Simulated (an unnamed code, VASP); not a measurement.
## Si in VASP and in the unnamed code

File INCAR:

```
  ALGO = Normal
  EDIFF = 1E-6
  ENCUT = 520
  GGA = CA
  ISIF = 2
  ISMEAR = 0
  LASPH = True
  LCHARG = True
  LELF = True
  LREAL = False
  LVHAR = True
  LWAVE = False
  NBANDS = 16
  NELM = 100
  PREC = Accurate
  SIGMA = 0.03
```

Contents of KPOINTS:

```
k-points
0
Gamma
  12 12 6
```

POSCAR

```
Si
1.0
    3.5775365161      0.0000000000      0.0000000000
   -1.7887682581      3.0982375059      0.0000000000
    0.0000000000      0.0000000000      7.1014099845
Si
4
Direct
    0.3333333333      0.6666666667      0.0678065120
    0.6666666667      0.3333333333      0.5678065120
    0.3333333333      0.6666666667      0.4321934880
    0.6666666667      0.3333333333      0.9321934880
```

Input for the unnamed code:

```yaml
crystal:
  lattice:
    - [3.5775365161, 0.0, 0.0]
    - [-1.7887682581, 3.0982375059, 0.0]
    - [0.0, 0.0, 7.1014099845]
  atoms:
    - { symbol: Si, position: [0.3333333333, 0.6666666667, 0.067806512] }
    - { symbol: Si, position: [0.6666666667, 0.3333333333, 0.567806512] }
    - { symbol: Si, position: [0.3333333333, 0.6666666667, 0.432193488] }
    - { symbol: Si, position: [0.6666666667, 0.3333333333, 0.932193488] }
basis:
  ecutwfc: 420
kpoints:
  mp_grid: { grid: [12, 12, 6] }
hamiltonian:
  xc: lda
  pseudopotentials: { kind: paw, paw: { folder: soft_1 } }
scf:
  occupations: { method: gaussian, width: 0.03 }
output:
  forces: true
  stress: true
  eigenvalues: true
```

Alike in both runs: task single point; functional LDA; k mesh 12 × 12 × 6; occupations gaussian, width 0.03 eV; no spin polarisation.

|  | VASP | unnamed code |
| --- | --- | --- |
| version | VASP 6.6.1 | unnamed code |
| potentials or method | VASP PAW LDA potentials, release 64 (Si), cutoff 520 eV | scalar-relativistic, plane waves, PAW |
| valence electrons in the cell | 16 | 16 |

|  | VASP | unnamed code | unnamed code less VASP |
| --- | --- | --- | --- |
| gap on the k mesh at the Fermi level (eV) | none | none | - |
| pressure (GPa) | 1.7 | 1.6 | -0.09 |
| traceless stress, the component that is largest in VASP (GPa) | -19.21 | -19.12 | +0.090 |
| rms of the force components (eV/Å) | 0.300 | 0.299 | -0.0017 |

LDA's correlation is that of Perdew and Zunger in VASP and of Perdew and Wang (1992) in the unnamed code. Atom by atom the forces differ by 0.002 eV/Å (rms over components). A gap of «none» marks a metal or a gap that the smearing closes.

How long it took:

- unnamed code: 3.8 s of wall time on 2 threads of an Arm Neoverse N1, started by `dft run input.yaml --threads 2 --pin off --max-ram 4096MiB --backend cpu --events-out ev --progress --plain --runs-dir out`.

Each run was timed once on a host shared with other jobs, which can slow it. A run may also have computed things that aren't shown. The unnamed code was a development build. These times show the scale of the cost.
